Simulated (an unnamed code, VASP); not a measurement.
One calculation of HfO2, two programs

```
CELL_PARAMETERS angstrom
-2.54881 -2.54881 0.00000
2.54881 -2.54881 0.00000
-0.84977 0.00000 10.19522
ATOMIC_POSITIONS crystal
Hf 0.46874 0.53126 0.18750
Hf 0.92707 0.07293 0.43750
Hf 0.38539 0.61461 0.68750
Hf 0.84372 0.15628 0.93750
O 0.48958 0.01042 0.06250
O 0.94791 0.55209 0.31250
O 0.40623 0.09377 0.56250
O 0.86456 0.63544 0.81250
O 0.44791 0.05209 0.31250
O 0.90623 0.59377 0.56250
O 0.36456 0.13544 0.81250
O 0.98958 0.51042 0.06250
```

Alike in both runs: task single point; functional PBE; k mesh 6 × 6 × 3; occupations gaussian, width 0.05 eV; no spin polarisation.

|  | VASP | unnamed code |
| --- | --- | --- |
| version | VASP 6.6.1 | unnamed code |
| potentials or method | VASP PAW PBE potentials, release 64 (Hf_pv, O) | scalar-relativistic, plane waves, PAW |
| plane-wave cutoff (eV) | 520 | 420 |
| valence electrons in the cell | 88 | 152 |

The unnamed code gave:

| Property | Result |
| --- | --- |
| gap on the k mesh at the Fermi level (eV) | 3.08 |
| least direct gap on the mesh (eV) | 3.31 |
| pressure (GPa) | 8.4 |
| traceless stress, the component that is largest in VASP (GPa) | 6.23 |
| rms of the force components (eV/Å) | 1.702 |

Question: Which values does VASP return?

Answer: gap on the k mesh at the Fermi level (eV): 3.08; least direct gap on the mesh (eV): 3.30; pressure (GPa): 5.0; traceless stress, the component that is largest in VASP (GPa): 6.15; rms of the force components (eV/Å): 1.691.

Atom by atom the forces differ by 0.027 eV/Å (rms over components). VASP's potentials hold 88 valence electrons a cell and the unnamed code's 152, so a difference there can come from the potentials and not from the codes.

Neither program's run includes spin-orbit coupling.

Run times:

- unnamed code: 18 s of wall time on 2 threads of an Intel Xeon Platinum 8375C (Ice Lake), started by `dft run input.yaml --threads 2 --pin off --max-ram 5120MiB --backend cpu --events-out ev --progress --plain --runs-dir out`.

Each time is that of a single run on a shared host, so it is rough. A time includes anything else that the run computed. The unnamed code was a development build. These times show the scale of the cost.
